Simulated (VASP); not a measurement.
# In4Sb3As (I-42m) in VASP: further runs, part 2 of 2

VASP 6.6.1. Earlier steps stand in the parts before.

## Step 3: Single point, PBE (32.61 Å³/atom)

This run uses another cell than the first one, of 32.61 Å³/atom.

INCAR

```
PREC = Accurate
ENCUT = 520
EDIFF = 1E-7
ISMEAR = -1
SIGMA = 0.02
LREAL = F
LASPH = T
NELM = 60
ALGO = Normal
ISIF = 2
LWAVE = F
LCHARG = F
GGA = PE
NBANDS = 46
```

KPOINTS

```
Automatic mesh
0
Gamma
  4 4 4
```

POSCAR

```
In4Sb3As
1.0
   -3.1967943323      3.1967943323      6.3812888756
    3.1967943323     -3.1967943323      6.3812888756
    3.1967943323      3.1967943323     -6.3812888756
As In Sb
1 4 3
Direct
    0.0000000000      0.0000000000      0.0000000000
    0.6405060993      0.6405060993      0.5226899357
    0.8821838364      0.3594939007      0.0000000000
    0.1178161636      0.1178161636      0.4773100643
    0.3594939007      0.8821838364      0.0000000000
    0.2500000000      0.7500000000      0.5000000000
    0.5000000000      0.5000000000      0.0000000000
    0.7500000000      0.2500000000      0.5000000000
```

Potentials or basis: VASP PAW PBE potentials, release 64 (As, In_d, Sb).

Command:

```console
$ cat potpaw_PBE.64/As/POTCAR potpaw_PBE.64/In_d/POTCAR potpaw_PBE.64/Sb/POTCAR > POTCAR
$ mpirun -np 1 vasp_std > vasp.out
```

OUTCAR:

```text
PREC = Accurate
   ENCUT = 520
   EDIFF = 1E-7
   ISMEAR = -1
   LREAL = F
   LASPH = T
   NELM = 60
   ISIF = 2
   GGA = PE

 ion  position               nearest neighbor table
   1  0.000  0.000  0.000-   2 2.65   3 2.65   4 2.65   5 2.65
   2  0.641  0.641  0.523-   1 2.65   6 2.80   8 2.80   7 2.82
   3  0.882  0.359  0.000-   1 2.65   8 2.80   6 2.80   7 2.82
   4  0.118  0.118  0.477-   1 2.65   6 2.80   8 2.80   7 2.82
   5  0.359  0.882  0.000-   1 2.65   6 2.80   8 2.80   7 2.82
   6  0.250  0.750  0.500-   2 2.80   4 2.80   5 2.80   3 2.80
   7  0.500  0.500  0.000-   3 2.82   5 2.82   2 2.82   4 2.82
   8  0.750  0.250  0.500-   2 2.80   3 2.80   4 2.80   5 2.80

  LATTYP: Found a body centered tetragonal cell.
 ALAT       =     6.3935886646
 C/A-ratio  =     1.9961524616

  Lattice vectors:

 A1 = (  -3.1967943323,   3.1967943323,   6.3812888756)
 A2 = (   3.1967943323,  -3.1967943323,   6.3812888756)
 A3 = (   3.1967943323,   3.1967943323,  -6.3812888756)

Analysis of symmetry for initial positions (statically):
=====================================================================
 Subroutine PRICEL returns:
 Original cell was already a primitive cell.

 Routine SETGRP: Setting up the symmetry group for a
 body centered tetragonal supercell.

 Subroutine GETGRP returns: Found  8 space group operations
 (whereof  8 operations were pure point group operations)
 out of a pool of 16 trial point group operations.

The static configuration has the point symmetry D_2d.

Analysis of symmetry for dynamics (positions and initial velocities):
=====================================================================
[... 128 lines left out ...]
   IMIX   =      4    mixing-type and parameters
     AMIX     =   0.40;   BMIX     =  1.00
     AMIX_MAG =   1.60;   BMIX_MAG =  1.00
  volume/ion in A,a.u.               =      32.61       220.04
  Fermi-wavevector in a.u.,A,eV,Ry     =   1.065908  2.014274 15.458394  1.136160
  Thomas-Fermi vector in A             =   2.201475
   LORBIT       =      0    0 simple, 1 ext, 2 COOP (PROOUT), +10 PAW based schemes
   GGA     = PE    functional components
   LHFCALC =     F    Hartree Fock is set to
   AEXX    =    0.0000 exact exchange contribution
   IVDW    =     0    specifies the selected vdW correction
   LEPSILON=     F    determine dielectric tensor
   LRPA    =     F    only Hartree local field effects (RPA)
 non-spin polarized calculation
  energy-cutoff  :      520.00
  volume of cell :      260.85
 maximum number of plane-waves:      7044
 NGX is ok and might be reduce to    60
   NGX = 29   NGY = 29   NGZ = 29

 number of electron      72.0000001 magnetization

 Free energy of the ion-electron system (eV)
  ---------------------------------------------------
  ext. energy  EPLUGINS =         0.00000000
  ---------------------------------------------------
  free energy    TOTEN  =       -28.34924939 eV

  energy without entropy =      -28.34805907  energy(sigma->0) =      -28.34865423

 E-fermi :   4.9266     XC(G=0):  -8.7532

 val. band max:        4.9162381732   @ k =   0.0000   0.0000   0.0000
 cond. band min:       5.3114097725   @ k =   0.5000   0.5000   0.0000
 fundamental gap:      0.3951715993
 Fermi energy:         4.9266469131

 k-point     1 :       0.0000    0.0000    0.0000
  band No.  band energies     occupation
      1      -9.7660      2.00000
      2      -9.7078      2.00000
      3      -9.7021      2.00000
      4      -9.6350      2.00000
      5      -9.6350      2.00000
      6      -9.6341      2.00000
[... 626 lines left out ...]
     45      10.2571      0.00000
     46      10.2572      0.00000

------------------------ aborting loop because EDIFF is reached ----------------------------------------

  FORCE on cell =-STRESS in cart. coord.  units (eV):
  Direction    XX          YY          ZZ          XY          YZ          ZX
  --------------------------------------------------------------------------------------
  -------------------------------------------------------------------------------------
  Total        4.6182169      4.6182169      4.6272548      0.0000000      0.0000000     -0.0000000
  in kB       28.3652831     28.3652831     28.4207937      0.0000000      0.0000000     -0.0000000
  external PRESSURE =      28.3837866 kB  Pullay stress =       0.0000000 kB

 VOLUME and BASIS-vectors are now :
 -----------------------------------------------------------------------------
  energy-cutoff  :      520.00
  volume of cell :      260.85
      direct lattice vectors                 reciprocal lattice vectors
    -3.196794332  3.196794332  6.381288876     0.000000000  0.156406684  0.078354077
     3.196794332 -3.196794332  6.381288876     0.156406684  0.000000000  0.078354077
     3.196794332  3.196794332 -6.381288876     0.156406684  0.156406684  0.000000000

 POSITION                                       TOTAL-FORCE (eV/Angst)
 -----------------------------------------------------------------------------------
      0.00000      0.00000      0.00000        -0.000000      0.000000     -0.000000
      1.67093      1.67093      4.83907         0.004672      0.004672      0.014084
     -1.67093      1.67093      7.92350        -0.004672      0.004672     -0.014084
      1.52586      1.52586     -1.54222        -0.004672     -0.004672      0.014084
      1.67093     -1.67093      7.92350         0.004672     -0.004672     -0.014084
      3.19679     -0.00000      3.19064         0.000000      0.000000      0.000000
      0.00000      0.00000      6.38129        -0.000000      0.000000     -0.000000
     -0.00000      3.19679      3.19064         0.000000      0.000000      0.000000
 -----------------------------------------------------------------------------------
    total drift:                               -0.000001     -0.000001     -0.000000

  FREE ENERGIE OF THE ION-ELECTRON SYSTEM (eV)
  ---------------------------------------------------
  free  energy   TOTEN  =       -28.3492493911 eV

  energy  without entropy=      -28.3480590722  energy(sigma->0) =      -28.34865423
```

stdout:

```text
POSCAR found type information on POSCAR AsInSb
 POSCAR found :  3 types and       8 ions
 scaLAPACK will be used
 LDA part: xc-table for (Slater+PW92), standard interpolation
 POSCAR, INCAR and KPOINTS ok, starting setup
 FFT: planning ... GRIDC
 FFT: planning ... GRID_SOFT
 FFT: planning ... GRID
 WAVECAR not read
 entering main loop
```

It took 3.5 min on 1 thread of Intel Xeon Platinum 8559C (Emerald Rapids), shared host; peak memory 0.55 GiB.

Results:

- Free energy: -28.3492 eV
- Pressure: 2.8 GPa
- Largest force: 0.016 eV/Å

Forces in eV/Å, atoms in the order of the input:
```
As   0.000  0.000  0.000
In   0.005  0.005  0.014
In  -0.005  0.005 -0.014
In  -0.005 -0.005  0.014
In   0.005 -0.005 -0.014
Sb   0.000  0.000  0.000
Sb   0.000  0.000  0.000
Sb   0.000  0.000  0.000
```

Caveat: spin-orbit coupling is left out, which moves the levels of the heavy elements.

## Step 4: Single point, PBE (33.65 Å³/atom)

This run uses another cell than the first one, of 33.65 Å³/atom.

INCAR

```
PREC = Accurate ; ENCUT = 520
EDIFF = 1E-6 ; ISMEAR = -1
SIGMA = 0.02 ; LREAL = F
LASPH = T ; NELM = 100
ALGO = Normal ; ISIF = 2
LWAVE = F ; LCHARG = F
GGA = PE ; NBANDS = 46
```

KPOINTS

```
regular mesh
0
Gamma
  4 4 4
```

POSCAR: that of step 3 with these lines changed.

```diff
@@ -2,5 +2,5 @@
 1.0
-   -3.1967943323      3.1967943323      6.3812888756
-    3.1967943323     -3.1967943323      6.3812888756
-    3.1967943323      3.1967943323     -6.3812888756
+   -3.2304472720      3.2304472720      6.4484652741
+    3.2304472720     -3.2304472720      6.4484652741
+    3.2304472720      3.2304472720     -6.4484652741
 As In Sb
```

Potentials or basis: VASP PAW PBE potentials, release 64 (As, In_d, Sb).

Command:

```console
$ cat potpaw_PBE.64/As/POTCAR potpaw_PBE.64/In_d/POTCAR potpaw_PBE.64/Sb/POTCAR > POTCAR
$ mpirun -np 1 vasp_std > vasp.out
```

OUTCAR:

```text
PREC = Accurate
   ENCUT = 520
   EDIFF = 1E-6
   ISMEAR = -1
   LREAL = F
   LASPH = T
   NELM = 100
   ISIF = 2
   GGA = PE

 ion  position               nearest neighbor table
   1  0.000  0.000  0.000-   3 2.68   4 2.68   5 2.68   2 2.68
   2  0.641  0.641  0.523-   1 2.68   6 2.83   8 2.83   7 2.85
   3  0.882  0.359  0.000-   1 2.68   6 2.83   8 2.83   7 2.85
   4  0.118  0.118  0.477-   1 2.68   6 2.83   8 2.83   7 2.85
   5  0.359  0.882  0.000-   1 2.68   8 2.83   6 2.83   7 2.85
   6  0.250  0.750  0.500-   3 2.83   4 2.83   5 2.83   2 2.83
[... 837 lines left out ...]
  Total        2.1740038      2.1740038      2.1871969      0.0000000      0.0000000      0.0000000
  in kB       12.9398490     12.9398490     13.0183753      0.0000000      0.0000000      0.0000000
  external PRESSURE =      12.9660244 kB  Pullay stress =       0.0000000 kB

 VOLUME and BASIS-vectors are now :
 -----------------------------------------------------------------------------
  energy-cutoff  :      520.00
  volume of cell :      269.18
      direct lattice vectors                 reciprocal lattice vectors
    -3.230447272  3.230447272  6.448465274     0.000000000  0.154777329  0.077537829
     3.230447272 -3.230447272  6.448465274     0.154777329  0.000000000  0.077537829
     3.230447272  3.230447272 -6.448465274     0.154777329  0.154777329  0.000000000

 POSITION                                       TOTAL-FORCE (eV/Angst)
 -----------------------------------------------------------------------------------
      0.00000      0.00000      0.00000         0.000000     -0.000000     -0.000000
      1.68852      1.68852      4.89001         0.000514      0.000514      0.004980
     -1.68852      1.68852      8.00692        -0.000514      0.000514     -0.004980
      1.54192      1.54192     -1.55845        -0.000514     -0.000514      0.004980
      1.68852     -1.68852      8.00692         0.000514     -0.000514     -0.004980
      3.23045     -0.00000      3.22423        -0.000000     -0.000000     -0.000000
      0.00000      0.00000      6.44847         0.000000     -0.000000     -0.000000
     -0.00000      3.23045      3.22423         0.000000     -0.000000     -0.000000
 -----------------------------------------------------------------------------------
    total drift:                               -0.000001     -0.000001     -0.000000

  FREE ENERGIE OF THE ION-ELECTRON SYSTEM (eV)
  ---------------------------------------------------
  free  energy   TOTEN  =       -28.4568314151 eV

  energy  without entropy=      -28.4556423825  energy(sigma->0) =      -28.45623690
```

stdout:

```text
POSCAR found type information on POSCAR AsInSb
 POSCAR found :  3 types and       8 ions
 scaLAPACK will be used
 LDA part: xc-table for (Slater+PW92), standard interpolation
 POSCAR, INCAR and KPOINTS ok, starting setup
 FFT: planning ... GRIDC
 FFT: planning ... GRID_SOFT
 FFT: planning ... GRID
 WAVECAR not read
 entering main loop
```

It took 3.1 min on 1 thread of Intel Xeon Platinum 8559C (Emerald Rapids), shared host; peak memory 0.54 GiB.

What came out:

* Free energy: -28.4568 eV
* Pressure: 1.3 GPa
* Largest force: 0.005 eV/Å

Forces in eV/Å, atoms in the order of the input:
```
As   0.000  0.000  0.000
In   0.001  0.001  0.005
In  -0.001  0.001 -0.005
In  -0.001 -0.001  0.005
In   0.001 -0.001 -0.005
Sb   0.000  0.000  0.000
Sb   0.000  0.000  0.000
Sb   0.000  0.000  0.000
```

Caveat: spin-orbit coupling is left out, which moves the levels of the heavy elements.

## Step 5: Single point, PBE

This run uses another cell than the first one, of 34.69 Å³/atom.

INCAR

```
SYSTEM = In4Sb3As
PREC = Accurate
ENCUT = 520
EDIFF = 1E-6
ISMEAR = -1
SIGMA = 0.02
LREAL = .FALSE.
LASPH = .TRUE.
NELM = 80
ALGO = Normal
ISIF = 2
LWAVE = .FALSE.
LCHARG = .FALSE.
GGA = PE
NBANDS = 46
```

KPOINTS

```
Automatic mesh
0
G
  4 4 4
  0 0 0
```

POSCAR: that of step 4 with these lines changed.

```diff
@@ -2,5 +2,5 @@
 1.0
-   -3.2304472720      3.2304472720      6.4484652741
-    3.2304472720     -3.2304472720      6.4484652741
-    3.2304472720      3.2304472720     -6.4484652741
+   -3.2634132966      3.2634132966      6.5142704851
+    3.2634132966     -3.2634132966      6.5142704851
+    3.2634132966      3.2634132966     -6.5142704851
 As In Sb
```

Command:

```console
$ cat potpaw_PBE.64/As/POTCAR potpaw_PBE.64/In_d/POTCAR potpaw_PBE.64/Sb/POTCAR > POTCAR
$ mpirun -np 1 vasp_std > vasp.out
```

It took 3.1 min on 1 thread of Intel Xeon Platinum 8559C (Emerald Rapids), shared host; peak memory 0.55 GiB.

It converged, with:

```yaml
Free_energy: -28.4910 eV
Pressure: 0.0 GPa
Largest_force: 0.005 eV/Å
```

Forces on the atoms (eV/Å):
```
As   0.000  0.000  0.000
In  -0.003 -0.003 -0.002
In   0.003 -0.003  0.002
In   0.003  0.003 -0.002
In  -0.003  0.003  0.002
Sb   0.000  0.000  0.000
Sb   0.000  0.000  0.000
Sb   0.000  0.000  0.000
```

Levels at points of the mesh, in eV from the Fermi level:
| k point | band 34 | band 35 | band 36 | band 37 | band 38 | band 39 |
| --- | --- | --- | --- | --- | --- | --- |
| (0.00, 0.00, 0.00) | -0.64 | -0.02 | -0.02 | -0.01 | 1.46 | 1.50 |
| (0.50, 0.00, 0.00) | -1.65 | -1.14 | -0.87 | 2.10 | 2.17 | 2.42 |
| (0.50, 0.50, 0.00) | -0.81 | -0.80 | -0.74 | 0.30 | 0.65 | 1.83 |
| (0.50, 0.50, 0.50) | -1.41 | -1.14 | -1.14 | 1.43 | 1.48 | 1.49 |

Caveat: spin-orbit coupling is left out, which moves the levels of the heavy elements.

## Step 6: Summary

| level | cell | k mesh | pressure (GPa) | largest force (eV/Å) |
| --- | --- | --- | --- | --- |
| r2SCAN | a = 7.967 Å, angles 131.8, 131.8, 70.6°, 8 atoms | 6 × 6 × 6 | -1.2 | 0.01 |
| PBE | a = 7.820 Å, angles 131.7, 131.7, 70.6°, 8 atoms | 4 × 4 × 4 | 2.8 | 0.02 |
| PBE | a = 7.903 Å, angles 131.7, 131.7, 70.6°, 8 atoms | 4 × 4 × 4 | 1.3 | 0.01 |
| PBE | a = 7.983 Å, angles 131.7, 131.7, 70.6°, 8 atoms | 4 × 4 × 4 | 0.0 | - |

Alike in all rows: task single point; potentials or basis VASP PAW PBE potentials, release 64 (As, In_d, Sb); no spin polarisation; cutoff (eV) 520; smearing fermi-dirac 0.02 eV.

Caveats: spin-orbit coupling is left out, which moves the levels of the heavy elements; the PAW data sets were made with another functional, which shifts forces and pressure a little (at least some runs).

Total energies depend on the potentials used, so only differences within one code and one set of settings carry meaning.
